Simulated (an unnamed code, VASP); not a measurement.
**Ti3Al in VASP and in the unnamed code**

The input INCAR:

```
SYSTEM = Ti3Al
  ALGO = Fast
  EDIFF = 1E-6
  ENCUT = 520
  GGA = PE
  ISIF = 2
  ISMEAR = 0
  LASPH = .True.
  LCHARG = .False.
  LREAL = .False.
  LWAVE = .False.
  NBANDS = 28
  NELM = 60
  PREC = Accurate
  SIGMA = 0.15
```

File KPOINTS:

```
k-points
0
Gamma
  15 15 6
  0 0 0
```

File POSCAR:

```
Ti3Al
1.0
    2.9837618340      0.0000000000      0.0000000000
   -1.4918809170      2.5840135471      0.0000000000
    0.0000000000      0.0000000000      8.9002631747
Ti Al
3 1
Direct
    0.6666666667      0.3333333333      0.0000000000
    0.3333333333      0.6666666667      0.7450413502
    0.3333333333      0.6666666667      0.2549586498
    0.6666666667      0.3333333333      0.5000000000
```

Input for the unnamed code:

```yaml
crystal:
  lattice:
    - [2.983761834, 0.0, 0.0]
    - [-1.491880917, 2.5840135471, 0.0]
    - [0.0, 0.0, 8.9002631747]
  atoms:
    - { symbol: Ti, position: [0.6666666667, 0.3333333333, 0.0] }
    - { symbol: Ti, position: [0.3333333333, 0.6666666667, 0.7450413502] }
    - { symbol: Ti, position: [0.3333333333, 0.6666666667, 0.2549586498] }
    - { symbol: Al, position: [0.6666666667, 0.3333333333, 0.5] }
basis:
  ecutwfc: 520.0
kpoints:
  mp_grid: { grid: [15, 15, 6] }
hamiltonian:
  xc: pbe
  pseudopotentials: { kind: paw, paw: { folder: soft_1 } }
scf:
  occupations: { method: gaussian, width: 0.15 }
output:
  forces: true
  stress: true
  eigenvalues: true
```

Alike in both runs: task single point; functional PBE; k mesh 15 × 15 × 6; occupations gaussian, width 0.15 eV; no spin polarisation.

|  | VASP | unnamed code |
| --- | --- | --- |
| version | VASP 6.6.1 | unnamed code |
| potentials or method | VASP PAW PBE potentials, release 64 (Ti_sv, Al) | scalar-relativistic, plane waves, PAW |
| plane-wave cutoff (eV) | 520 | 520 |
| valence electrons in the cell | 39 | 39 |

The unnamed code gave:

* gap on the k mesh at the Fermi level (eV): none
* pressure (GPa): 0.6
* traceless stress, the component that is largest in VASP (GPa): 6.03
* rms of the force components (eV/Å): 0.208

Task: Which values does VASP return?

Result: gap on the k mesh at the Fermi level (eV): none; pressure (GPa): 0.5; traceless stress, the component that is largest in VASP (GPa): 6.04; rms of the force components (eV/Å): 0.212.

Atom by atom the forces differ by 0.004 eV/Å (rms over components). A gap of «none» marks a metal or a gap that the smearing closes.

How long it took:

- unnamed code: 17 s of wall time on 2 threads of an Arm Neoverse N1, started by `dft run input.yaml --threads 2 --pin off --max-ram 4096MiB --backend cpu --events-out ev --progress --plain --runs-dir out`.

Each run was timed once on a shared host, so it is rough. A run may also have computed things that aren't shown. The unnamed code was a development build.
